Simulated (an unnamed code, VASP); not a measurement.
**Two plane-wave programs on KCl**

POSCAR

```
KCl
1.0
    0.0000000000      3.1448483172      3.1448483172
    3.1448483172      0.0000000000      3.1448483172
    3.1448483172      3.1448483172      0.0000000000
K Cl
1 1
Direct
    0.0000000000      0.0000000000      0.0000000000
    0.5000000000      0.5000000000      0.5000000000
```

File INCAR.step1:

```
SYSTEM = KCl
PREC = Accurate ; ENCUT = 550
ISMEAR = 0 ; SIGMA = 0.01
LREAL = .False. ; LASPH = .True.
NELM = 120 ; NBANDS = 15
GGA = PE ; ALGO = Normal
EDIFF = 1E-5 ; LWAVE = .True.
LCHARG = .False. ; GGA_COMPAT = .False.
```

File INCAR.step2:

```
SYSTEM = KCl
PREC = Accurate ; ENCUT = 550
EDIFF = 1E-6 ; ISMEAR = 0
SIGMA = 0.01 ; LREAL = .False.
LASPH = .True. ; NELM = 120
ALGO = Normal ; ISIF = 2
LWAVE = .False. ; LCHARG = .False.
METAGGA = R2SCAN ; LMIXTAU = .True.
NBANDS = 15 ; ISTART = 1
GGA_COMPAT = .False.
```

Contents of KPOINTS:

```
Automatic mesh
0
Gamma
  6 6 6
  0 0 0
```

Input for the unnamed code:

```yaml
crystal:
  lattice:
    - [0.0, 3.1448483172, 3.1448483172]
    - [3.1448483172, 0.0, 3.1448483172]
    - [3.1448483172, 3.1448483172, 0.0]
  atoms:
    - { symbol: K, position: [0.0, 0.0, 0.0] }
    - { symbol: Cl, position: [0.5, 0.5, 0.5] }
kpoints:
  mp_grid: { grid: [6, 6, 6] }
hamiltonian:
  xc: r2scan
scf:
  occupations: { method: fixed }
output:
  optics:
    e_range: [0, 20]
    de: 0.05
    sigma: 0.1
    bands: { spectra_wanted_up_to: 20 }
  write_density: true
  write_potential: true
  elf: true
  volumetric_format: npy
```

Alike in both runs: task single point; functional r2SCAN; k mesh 6 × 6 × 6; no spin polarisation.

```csv
,VASP,unnamed code
version,VASP 6.6.1,unnamed code
potentials or method,"VASP PAW PBE potentials, release 64 (K_sv, Cl)","plane waves, PAW"
plane-wave cutoff (eV),550,500
occupations,"gaussian, width 0.01 eV",fixed
valence electrons in the cell,16,16
```

|  | VASP | unnamed code | unnamed code less VASP |
| --- | --- | --- | --- |
| gap on the k mesh at the Fermi level (eV) | 5.84 | 5.83 | -0.004 |

VASP's potentials were made for PBE, not for r2SCAN.

Cost of the runs:

- unnamed code: 3.2 s of wall time on 4 threads of an Intel Xeon 6975P-C (Granite Rapids), started by `dft run input.yaml --threads 4 --pin off --max-ram 3686MiB --backend cpu --events-out ev --progress --plain --runs-dir out`.

Each run was timed once on a host shared with other jobs, which can slow it. A run may also have computed things that aren't shown. The unnamed code was a development build.
